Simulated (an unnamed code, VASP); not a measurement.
**Ge5As in VASP and in the unnamed code**

Contents of INCAR:

```
PREC = Accurate ; ENCUT = 600
EDIFF = 1E-6 ; ISMEAR = 0
SIGMA = 0.1 ; LREAL = False
LASPH = True ; NELM = 80
ALGO = Normal ; ISIF = 3
LWAVE = False ; LCHARG = False
GGA = PE ; IBRION = 2
NSW = 100 ; EDIFFG = -0.01
```

File KPOINTS:

```
Automatic mesh
0
Gamma
  8 8 8
```

Contents of POSCAR:

```
Ge5As
1.0
    0.0000000000      4.6750855629      4.6750855629
    4.6750855629      0.0000000000      4.6750855629
    4.6750855629      4.6750855629      0.0000000000
Ge As
5 1
Direct
    0.5000000000      0.5000000000      0.5000000000
    0.0984069581      0.7047791258      0.0984069581
    0.0984069581      0.0984069581      0.0984069581
    0.7047791258      0.0984069581      0.0984069581
    0.0984069581      0.0984069581      0.7047791258
    0.2500000000      0.2500000000      0.2500000000
```

Input for the unnamed code:

```yaml
crystal:
  lattice:
    - [0.0, 4.6750855629, 4.6750855629]
    - [4.6750855629, 0.0, 4.6750855629]
    - [4.6750855629, 4.6750855629, 0.0]
  atoms:
    - { symbol: Ge, position: [0.5, 0.5, 0.5] }
    - { symbol: Ge, position: [0.0984069581, 0.7047791258, 0.0984069581] }
    - { symbol: Ge, position: [0.0984069581, 0.0984069581, 0.0984069581] }
    - { symbol: Ge, position: [0.7047791258, 0.0984069581, 0.0984069581] }
    - { symbol: Ge, position: [0.0984069581, 0.0984069581, 0.7047791258] }
    - { symbol: As, position: [0.25, 0.25, 0.25] }
basis:
  ecutwfc: 420
kpoints:
  mp_grid: { grid: [8, 8, 8] }
hamiltonian:
  xc: pbe
scf:
  occupations: { method: gaussian, width: 0.1 }
output:
  forces: true
  stress: true
  eigenvalues: true
  write_density: true
  write_potential: true
  elf: true
  volumetric_format: npy
relax:
  adjacent_minimum: "off"
  f_tol: 0.01
  max_steps: 80
  cell: { stress_tol: 0.05 }
```

Alike in both runs: task relaxation of cell and atoms; functional PBE; k mesh 8 × 8 × 8; occupations gaussian, width 0.1 eV; no spin polarisation.

|  | VASP | unnamed code |
| --- | --- | --- |
| version | VASP 6.6.1 | unnamed code |
| potentials or method | VASP PAW PBE potentials, release 64 (Ge_d, As) | scalar-relativistic, plane waves, PAW |
| plane-wave cutoff (eV) | 600 | 420 |
| valence electrons in the cell | 75 | 85 |

The unnamed code gave:

* gap on the k mesh at the Fermi level, each at its own relaxed structure (eV): none
* relaxed volume (Å³/atom): 34.06
* relaxed length of the cell vector where the two differ most in proportion (Å): 6.612

Which values does VASP return?

gap on the k mesh at the Fermi level, each at its own relaxed structure (eV): none; relaxed volume (Å³/atom): 34.07; relaxed length of the cell vector where the two differ most in proportion (Å): 6.612.

A gap of «none» marks a metal or a gap that the smearing closes. VASP's potentials hold 75 valence electrons a cell and the unnamed code's 85, so a difference there can come from the potentials and not from the codes.

Time and hardware:

- unnamed code: 42 s of wall time on 1 thread of an Intel Xeon Platinum 8488C (Sapphire Rapids), started by `dft run input.yaml --threads 1 --pin off --max-ram 2560MiB --backend cpu --events-out ev --progress --plain --runs-dir out`.

Each run was timed once on a host shared with other jobs, which can slow it. The unnamed code's time covers its whole relaxation, of 2 steps. The unnamed code was a development build.
